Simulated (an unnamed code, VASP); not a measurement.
**One calculation of KHfAs, two programs**

INCAR

```
SYSTEM = KHfAs
ALGO     = Fast           ! electronic algorithm
EDIFF    = 1E-7           ! SCF threshold, eV
EDIFFG   = -0.04          ! ionic threshold
ENCUT    = 600            ! plane-wave cutoff, eV
GGA      = PE             ! functional
IBRION   = 2              ! ionic algorithm
ISIF     = 3              ! what is computed and relaxed
ISMEAR   = 0              ! smearing method
LASPH    = .True.         ! aspherical terms in the spheres
LCHARG   = .False.        ! write CHGCAR
LREAL    = .False.        ! projectors in reciprocal space
LWAVE    = .False.        ! write WAVECAR
NELM     = 80             ! most SCF steps
NSW      = 90             ! ionic steps
PREC     = Accurate       ! precision mode
SIGMA    = 0.1            ! smearing width, eV
```

KPOINTS

```
k-points
0
Gamma
  4 4 4
  0 0 0
```

File POSCAR:

```
KHfAs
1.0
    4.4652787500      0.0000000000      0.0000000000
    0.0000000000      4.4652787500      0.0000000000
    0.0000000000      0.0000000000      3.9537794500
K Hf As
1 1 1
Direct
    0.5000000000      0.5000000000      0.5000000000
    0.0000000000      0.0000000000      0.0000000000
    0.0000000000      0.0000000000      0.5000000000
```

Input for the unnamed code:

```yaml
crystal:
  lattice:
    - [4.46527875, 0.0, 0.0]
    - [0.0, 4.46527875, 0.0]
    - [0.0, 0.0, 3.95377945]
  atoms:
    - { symbol: K, position: [0.5, 0.5, 0.5] }
    - { symbol: Hf, position: [0.0, 0.0, 0.0] }
    - { symbol: As, position: [0.0, 0.0, 0.5] }
basis:
  ecutwfc: 420
kpoints:
  mp_grid: { grid: [4, 4, 4] }
hamiltonian:
  xc: pbe
scf:
  occupations: { method: gaussian, width: 0.1 }
  lower_state_search: "off"
output:
  forces: true
  stress: true
  eigenvalues: true
relax:
  adjacent_minimum: "off"
  f_tol: 0.04
  max_steps: 70
  cell: { stress_tol: 0.4 }
```

Alike in both runs: task relaxation of cell and atoms; functional PBE; k mesh 4 × 4 × 4; occupations gaussian, width 0.1 eV; no spin polarisation.

|  | VASP | unnamed code |
| --- | --- | --- |
| version | VASP 6.6.1 | unnamed code |
| potentials or method | VASP PAW PBE potentials, release 64 (K_sv, Hf_pv, As), cutoff 600 eV | scalar-relativistic, plane waves, PAW |
| valence electrons in the cell | 24 | 50 |

VASP gave:

* gap on the k mesh at the Fermi level, each at its own relaxed structure (eV): none
* relaxed volume (Å³/atom): 36.92
* relaxed length of the cell vector where the two differ most in proportion (Å): 4.665

Q: Which values does the unnamed code return?

A: gap on the k mesh at the Fermi level, each at its own relaxed structure (eV): none; relaxed volume (Å³/atom): 36.84; relaxed length of the cell vector where the two differ most in proportion (Å): 4.658.

A gap of «none» marks a metal or a gap that the smearing closes. VASP's potentials hold 24 valence electrons a cell and the unnamed code's 50, so a difference there can come from the potentials and not from the codes.

The k mesh is coarse, so the values compare programs but aren't converged. Spin-orbit coupling is off throughout. Noted on VASP's run: the volume moved by over 15 %.

How long it took:

|  | unnamed code | VASP |
| --- | --- | --- |
| wall time | 20 s | not given |
| run on | 1 thread | 1 core |
| processor | AMD EPYC 9R14 (Zen 4) | Intel Xeon Platinum 8488C (Sapphire Rapids) |
| launch command | `dft run input.yaml --threads 1 --pin off --max-ram 2560MiB --backend cpu --events-out ev --progress --plain --runs-dir out` | `mpirun -np 1 vasp_std > vasp.out` |

Each time is that of a single run on a shared host, so it is rough. The unnamed code's time covers its whole relaxation, of 12 steps. The unnamed code was a development build.
